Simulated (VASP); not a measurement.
# InP in VASP: notebook, part 3 of 3

VASP 6.6.1. The steps go on from the part before.

**6. Single point, LDA**

This run uses another cell than the first one.

Input file INCAR:

```
PREC = Accurate ; ENCUT = 400
EDIFF = 1E-6 ; ISMEAR = 0
SIGMA = 0.02 ; LREAL = F
LASPH = T ; NELM = 120
ALGO = Normal ; ISIF = 2
LWAVE = F ; LCHARG = F
LDIPOL = T ; IDIPOL = 3
DIPOL = 0.5 0.5 0.500 ; NBANDS = 16
GGA_COMPAT = F ; NELMDL = -8
```

Input file KPOINTS:

```
regular mesh
0
Gamma
  9 9 1
```

Input file POSCAR:

```
InP
1.0
    4.2780000000      0.0000000000      0.0000000000
   -2.1390000000      3.7048566774      0.0000000000
    0.0000000000      0.0000000000     28.0000000000
In P
1 1
Direct
    0.3333333333      0.6666666667      0.5025535714
    0.6666666667      0.3333333333      0.4974464286
```

Potentials or basis: VASP PAW LDA potentials, release 64 (In_d, P).

Command:

```bash
cat potpaw_LDA.64/In_d/POTCAR potpaw_LDA.64/P/POTCAR > POTCAR
mpirun -np 1 vasp_std > vasp.out
```

OUTCAR:

```text
PREC = Accurate
   ENCUT = 400
   EDIFF = 1E-6
   ISMEAR = 0
   LREAL = F
   LASPH = T
   NELM = 120
   ISIF = 2
   NELMDL = -8

 ion  position               nearest neighbor table
   1  0.333  0.667  0.503-   2 2.47   2 2.47   2 2.47
   2  0.667  0.333  0.497-   1 2.47   1 2.47   1 2.47

  LATTYP: Found a hexagonal cell.
 ALAT       =     4.2780000000
 C/A-ratio  =     6.5451145395

  Lattice vectors:

 A1 = (   4.2780000000,   0.0000000000,   0.0000000000)
 A2 = (  -2.1390000000,   3.7048566774,   0.0000000000)
 A3 = (   0.0000000000,   0.0000000000,  28.0000000000)

Analysis of symmetry for initial positions (statically):
=====================================================================
 Subroutine PRICEL returns:
 Original cell was already a primitive cell.

 Routine SETGRP: Setting up the symmetry group for a
 hexagonal supercell.

 Subroutine GETGRP returns: Found  6 space group operations
 (whereof  6 operations were pure point group operations)
 out of a pool of 24 trial point group operations.

The static configuration has the point symmetry C_3v.

Analysis of symmetry for dynamics (positions and initial velocities):
=====================================================================
 Subroutine PRICEL returns:
 Original cell was already a primitive cell.

 Routine SETGRP: Setting up the symmetry group for a
 hexagonal supercell.

 Subroutine GETGRP returns: Found  6 space group operations
 (whereof  6 operations were pure point group operations)
 out of a pool of 24 trial point group operations.

The dynamic configuration has the point symmetry C_3v.

 Subroutine INISYM returns: Found  6 space group operations
 (whereof  6 operations are pure point group operations),
 and found     1 'primitive' translations

[... 103 lines left out ...]
  Fermi-wavevector in a.u.,A,eV,Ry     =   0.562482  1.062938  4.304699  0.316386
  Thomas-Fermi vector in A             =   1.599221
   LORBIT       =      0    0 simple, 1 ext, 2 COOP (PROOUT), +10 PAW based schemes
   GGA     = CA    functional components
   LHFCALC =     F    Hartree Fock is set to
   AEXX    =    0.0000 exact exchange contribution
   IVDW    =     0    specifies the selected vdW correction
   LEPSILON=     F    determine dielectric tensor
   LRPA    =     F    only Hartree local field effects (RPA)
 non-spin polarized calculation
 Gauss-broadening in eV      SIGMA  =   0.02
  energy-cutoff  :      400.00
  volume of cell :      443.78
 maximum number of plane-waves:      8109
 NGX is ok and might be reduce to    28
   NGX = 13   NGY = 13   NGZ = 91

 dipolmoment           0.000000      0.000000      0.000001 electrons x Angstroem

 number of electron      17.9999985 magnetization

 dipolmoment           0.000000      0.000000     -0.022915 electrons x Angstroem

 Free energy of the ion-electron system (eV)
  ---------------------------------------------------
  ext. energy  EPLUGINS =         0.00000000
  ---------------------------------------------------
  free energy    TOTEN  =        -8.45993694 eV

  energy without entropy =       -8.45993691  energy(sigma->0) =       -8.45993692

 E-fermi :  -4.1252     XC(G=0):  -1.5750

 val. band max:       -4.1875910903   @ k =   0.3333   0.3333   0.0000
 cond. band min:      -4.0648798377   @ k =   0.0000   0.0000   0.0000
 fundamental gap:      0.1227112526
 Fermi energy:        -4.1251584765

 k-point     1 :       0.0000    0.0000    0.0000
  band No.  band energies     occupation
      1     -18.6227      2.00000
      2     -18.4936      2.00000
      3     -18.4936      2.00000
      4     -18.3751      2.00000
      5     -18.3751      2.00000
      6     -14.4462      2.00000
[... 205 lines left out ...]
      3     -18.4278      2.00000
      4     -18.3951      2.00000
      5     -18.3859      2.00000
      6     -13.0026      2.00000
[... 8 lines left out ...]
     15       3.1493      0.00000
     16       3.7925      0.00000

------------------------ aborting loop because EDIFF is reached ----------------------------------------

 vacuum level on the upper side and lower side of the slab       (xc-potential included)        -0.135         0.122

  FORCE on cell =-STRESS in cart. coord.  units (eV):
  Direction    XX          YY          ZZ          XY          YZ          ZX
  --------------------------------------------------------------------------------------
  -------------------------------------------------------------------------------------
  Total       -2.0864643     -2.0864643     -0.0093328     -0.0000000      0.0000000      0.0000000
  in kB       -7.5327113     -7.5327113     -0.0336939     -0.0000000      0.0000000      0.0000000
  external PRESSURE =      -5.0330388 kB  Pullay stress =       0.0000000 kB

 VOLUME and BASIS-vectors are now :
 -----------------------------------------------------------------------------
  energy-cutoff  :      400.00
  volume of cell :      443.78
      direct lattice vectors                 reciprocal lattice vectors
     4.278000000  0.000000000  0.000000000     0.233754091  0.134957987  0.000000000
    -2.139000000  3.704856677  0.000000000     0.000000000  0.269915974  0.000000000
     0.000000000  0.000000000 28.000000000     0.000000000  0.000000000  0.035714286

 POSITION                                       TOTAL-FORCE (eV/Angst)
 -----------------------------------------------------------------------------------
     -0.00000      2.46990     14.07150        -0.000000      0.000000      0.054352
      2.13900      1.23495     13.92850         0.000000      0.000000     -0.054352
 -----------------------------------------------------------------------------------
    total drift:                                0.000001     -0.000001     -0.000169

  FREE ENERGIE OF THE ION-ELECTRON SYSTEM (eV)
  ---------------------------------------------------
  free  energy   TOTEN  =        -8.4599369377 eV

  energy  without entropy=       -8.4599369056  energy(sigma->0) =       -8.45993692

 vacuum level on the upper side and lower side of the slab         1.027         1.288
```

OSZICAR:

```text
N       E                     dE             d eps       ncg     rms          rms(c)
DAV:   1     0.918644215218E+02    0.91864E+02   -0.58206E+03   472   0.617E+02
DAV:   2    -0.320729407033E+00   -0.92185E+02   -0.90662E+02   472   0.194E+02
DAV:   3    -0.889763333158E+01   -0.85769E+01   -0.85122E+01   512   0.625E+01
[... 18 lines left out ...]
DAV:  22    -0.845992174382E+01   -0.10675E-04   -0.31363E-07   368   0.274E-03    0.163E-03
DAV:  23    -0.845993161273E+01   -0.98689E-05   -0.41507E-07   392   0.215E-03    0.157E-03
DAV:  24    -0.845993383673E+01   -0.22240E-05   -0.27481E-08   408   0.736E-04    0.921E-04
DAV:  25    -0.845993636545E+01   -0.25287E-05   -0.57929E-08   376   0.580E-04    0.539E-04
DAV:  26    -0.845993693771E+01   -0.57225E-06   -0.64082E-09   432   0.533E-04
   1 F= -.84599369E+01 E0= -.84599369E+01  d E =-.321399E-07
```

stdout:

```text
POSCAR found type information on POSCAR InP
 POSCAR found :  2 types and       2 ions
 scaLAPACK will be used
 LDA part: xc-table for (Slater(with rela. corr.)+CA(PZ))
 , standard interpolation
 POSCAR, INCAR and KPOINTS ok, starting setup
 FFT: planning ... GRIDC
 FFT: planning ... GRID_SOFT
 FFT: planning ... GRID
 WAVECAR not read
 entering main loop
```

Wall time 88 s (1 thread of Intel Xeon 8481C, shared host); peak memory 0.32 GiB.

Results:

```yaml
Free_energy: -8.4599 eV
Largest_force: 0.054 eV/Å
Band_gap_on_the_k_mesh: 0.12 eV (least direct gap 0.77 eV)
```

Forces on the atoms (eV/Å):
```
In   0.000  0.000  0.054
P    0.000  0.000 -0.054
```

Caveat: semilocal functionals underestimate gaps, and a narrow one can read as zero; spin-orbit coupling is left out, which moves the levels of the heavy elements.

**7. Summary**

```csv
cell,gap on the mesh (eV),largest force (eV/Å)
"a = 4.145, b = 4.145, c = 28.000 Å, angles 90.0, 90.0, 120.0°, 2 atoms, atomic positions A",0.79,0.10
"a = 3.879, b = 3.879, c = 28.000 Å, angles 90.0, 90.0, 120.0°, 2 atoms, atomic positions B",1.30,0.15
"a = 4.012, b = 4.012, c = 28.000 Å, angles 90.0, 90.0, 120.0°, 2 atoms, atomic positions C",0.62,1.48
"a = 4.345, b = 4.345, c = 28.000 Å, angles 90.0, 90.0, 120.0°, 2 atoms, atomic positions D",0.01,-
"a = 4.278, b = 4.278, c = 28.000 Å, angles 90.0, 90.0, 120.0°, 2 atoms, atomic positions A",0.12,0.05
```

Alike in all rows: task single point; level LDA; potentials or basis VASP PAW LDA potentials, release 64 (In_d, P); no spin polarisation; k mesh 9 × 9 × 1; cutoff (eV) 400; smearing gaussian 0.02 eV.

Caveats: spin-orbit coupling is left out, which moves the levels of the heavy elements; semilocal functionals underestimate gaps, and a narrow one can read as zero (at least some runs).

Absolute energies hang on the potentials; compare differences alone.
